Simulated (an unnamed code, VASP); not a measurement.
# Two plane-wave programs on TcN2

```
Tc N
1.0
     0.00000    2.44455    2.44455
     2.44455    0.00000    2.44455
     2.44455    2.44455    0.00000
Tc N
1 2
Direct
  0.00000 0.00000 0.00000
  0.75000 0.75000 0.75000
  0.25000 0.25000 0.25000
```

Alike in both runs: task relaxation of cell and atoms; functional RPBE; k mesh 10 × 10 × 10; occupations fermi-dirac, width 0.05 eV; no spin polarisation.

|  | VASP | unnamed code |
| --- | --- | --- |
| version | VASP 6.6.1 | unnamed code |
| potentials or method | VASP PAW PBE potentials, release 64 (Tc_pv, N), cutoff 600 eV | plane waves, PAW |
| valence electrons in the cell | 23 | 25 |

```tsv
	VASP	unnamed code	unnamed code less VASP
relaxed volume (Å³/atom)	9.71	9.74	+0.027
relaxed length of the cell vector where the two differ most in proportion (Å)	3.454	3.457	+0.0032
```

VASP's potentials were made for PBE, not for RPBE. VASP's potentials hold 23 valence electrons a cell and the unnamed code's 25, so a difference there can come from the potentials and not from the codes.
